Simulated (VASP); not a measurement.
## SnS2: single point with PBE+D3(BJ)

System: SnS2, a slab with vacuum.

```
CELL_PARAMETERS angstrom
3.88500 0.00000 0.00000
-1.94250 3.36451 0.00000
0.00000 0.00000 31.91554
ATOMIC_POSITIONS crystal
S 0.00000 0.00000 0.45352
S 0.66667 0.33333 0.54651
Sn 0.33333 0.66667 0.50001
```

```yaml
Program: VASP 6.6.1
Task: single point
Functional: PBE
Dispersion: D3(BJ)
Potentials_or_basis: VASP PAW PBE potentials, release 64 (S, Sn_d)
Cutoff: 400 eV
k_mesh: 9 × 9 × 1
Occupations: gaussian, width 0.02 eV
Spin: no spin polarisation
```

```yaml
Largest_force: 0.633 eV/Å
Band_gap_on_the_k_mesh: 1.49 eV (least direct gap 1.62 eV)
Dispersion_energy_per_atom: -0.204 eV
```

Forces in eV/Å, atoms in the order of the input:
```
S    0.000  0.000  0.633
S    0.000  0.000 -0.633
Sn   0.000  0.000  0.000
```

Levels at points of the mesh, in eV from the valence-band top:
```
           k point  band 10  band 11  band 12  band 13  band 14  band 15  band 16  band 17
(0.00, 0.00, 0.00)    -0.44    -0.33    -0.12    -0.12     1.73     3.50     5.10     5.10
```

Run time: 86 s on 1 thread of Intel(R) Xeon(R) Platinum 8259CL CPU @ 2.50GHz (Skylake/Cascade Lake), on a shared host, peak memory 0.41 GiB.

Caveat: spin-orbit coupling is left out, which moves the levels of the heavy elements.
